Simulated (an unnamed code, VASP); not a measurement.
## AlCo: VASP beside the unnamed code

```xyz
2
Lattice="2.9602 -0.5920 -0.5920 -0.5920 2.9602 -0.5920 -0.5920 -0.5920 2.9602" Properties=species:S:1:pos:R:3 pbc="T T T"
Al    0.0000    0.0000    0.0000
Co    0.8881    0.8881    0.8881
```

Alike in both runs: task single point; functional PBE; k mesh 18 × 18 × 18; occupations gaussian, width 0.15 eV; collinear spin.

```csv
,VASP,unnamed code
version,VASP 6.6.1,unnamed code
potentials or method,"VASP PAW PBE potentials, release 64 (Al, Co)","scalar-relativistic, plane waves, PAW"
plane-wave cutoff (eV),520,420
valence electrons in the cell,12,20
```

|  | VASP | unnamed code | unnamed code less VASP |
| --- | --- | --- | --- |
| gap on the k mesh at the Fermi level (eV) | none | none | - |
| net moment per atom (μB) | 0.00 | 0.00 | 0.000 |

A gap of «none» marks a metal or a gap that the smearing closes. With one functional, cell and mesh, what is left measures potentials, basis and numerics. VASP's potentials hold 12 valence electrons a cell and the unnamed code's 20, so a difference there can come from the potentials and not from the codes. The unnamed code's warnings: seeded moment not kept.

Time and hardware:

- unnamed code: 46 s of wall time on 1 thread of an Arm Neoverse V2, started by `dft run input.yaml --threads 1 --pin off --max-ram 2560MiB --backend cpu --events-out ev --progress --plain --runs-dir out`.

Each time is that of a single run on a shared host, so it is rough. A run may also have computed things that aren't shown. The unnamed code was a development build. These times show the scale of the cost.
